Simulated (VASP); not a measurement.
A run of VASP 6.6.1 is set up as follows.

File INCAR:

```
SYSTEM = In13Ga2As2P13
  PREC = Accurate
  ENCUT = 520
  EDIFF = 1E-6
  ISMEAR = -1
  SIGMA = 0.05
  LREAL = Auto
  LASPH = .True.
  NELM = 80
  ALGO = Normal
  ISIF = 2
  LWAVE = .False.
  LCHARG = .False.
  GGA = PS
  IVDW = 12
  NBANDS = 156
  KPAR = 2
```

File KPOINTS:

```
Automatic mesh
0
Gamma
  4 4 1
  0 0 0
```

File POSCAR:

```
In13Ga2As2P13
1.0
    2.8300000000     -2.8300000000      0.0000000000
    0.0000000000      2.8300000000     -2.8300000000
   29.9532430000     29.9532430000     29.9532430000
In P Ga As
13 13 2 2
Direct
    0.9935760000      0.9933970000      0.0003520000
    0.0065430000      0.0019930000      0.2013160000
    0.0010320000      0.9994230000      0.4034140000
    0.9912200000      0.9982070000      0.6049500000
    0.9963970000      0.0030930000      0.8059940000
    0.3307150000      0.6714150000      0.0671490000
    0.3313190000      0.6726300000      0.2692780000
    0.3406670000      0.6639610000      0.4710880000
    0.3194680000      0.6547770000      0.6721730000
    0.6616960000      0.3271180000      0.1343050000
    0.6601300000      0.3269230000      0.3356200000
    0.6533840000      0.3246930000      0.5377820000
    0.6565770000      0.3335670000      0.7393710000
    0.9958730000      0.9879660000      0.0507290000
    0.9954140000      0.9946160000      0.2517590000
    0.9951680000      0.0031040000      0.4534520000
    0.0068610000      0.0036240000      0.6547120000
    0.9954190000      0.9902650000      0.8569770000
    0.3375010000      0.6616280000      0.1171370000
    0.3325940000      0.6697740000      0.3192920000
    0.3367490000      0.6639470000      0.5203610000
    0.3229180000      0.6608310000      0.7225990000
    0.6660660000      0.3264720000      0.1844290000
    0.6668910000      0.3384840000      0.3865810000
    0.6771050000      0.3316170000      0.5878960000
    0.6695450000      0.3261560000      0.7903910000
    0.3390530000      0.6655130000      0.8739810000
    0.6578520000      0.3254220000      0.9377550000
    0.3373780000      0.6580560000      0.9217260000
    0.6715540000      0.3285490000      0.9845770000
```

Potentials or basis: VASP PAW PBE potentials, release 64 (In_d, P, Ga_d, As).

Launch:

```console
$ cat potpaw_PBE.64/In_d/POTCAR potpaw_PBE.64/P/POTCAR potpaw_PBE.64/Ga_d/POTCAR potpaw_PBE.64/As/POTCAR > POTCAR
$ mpirun -np 2 vasp_std > vasp.out
```

**Question.** Predict the dispersion energy per atom.

**Answer.** -0.309 eV.

**Question.** Predict the band gap on the k mesh.

**Answer.** 0.50 eV.

**Question.** Predict the largest force.

**Answer.** 1.759 eV/Å.

Forces in eV/Å, atoms in the order of the input:
```
In   1.382  0.581  0.920
In   0.178  0.353  0.620
In   0.291  0.501  0.149
In   0.787 -0.287  0.329
In   0.859  0.061  0.972
In   0.412 -0.076  0.864
In   0.159 -0.023  0.482
In  -0.226  0.525 -0.030
In   0.814  0.219 -0.114
In   0.524  0.067  0.278
In   0.698  0.654  0.228
In   0.705 -0.032  0.129
In   0.454  0.256  0.614
P   -0.427  0.034 -0.895
P   -0.216 -0.057 -0.579
P    0.104 -0.675 -0.099
P   -0.723 -0.108  0.226
P    0.491  0.278  0.143
P   -0.519 -0.022 -0.245
P   -0.561 -0.502 -0.099
P   -0.533  0.156  0.003
P   -0.371 -0.237 -0.544
P   -0.131 -0.283 -0.562
P   -0.442 -0.624 -0.268
P   -0.861  0.238 -0.394
P   -0.893 -0.044 -0.965
Ga  -0.640 -0.454 -0.319
Ga   0.125 -0.540 -0.144
As  -0.342  0.331 -0.087
As  -1.099 -0.290 -0.613
```

Caveat: the k points lie up to 0.45 Å⁻¹ apart; three body term missing; semilocal functionals underestimate gaps, and a narrow one can read as zero; the PAW data sets were made with another functional, which shifts forces and pressure a little; spin-orbit coupling is left out, which moves the levels of the heavy elements.

The PBEsol+D3(BJ) single point behind this (30 atoms in its input) took 11 min (wall time) on 2 MPI ranks of Intel Xeon 6975P-C (Granite Rapids). The host was shared, so the time is rough.
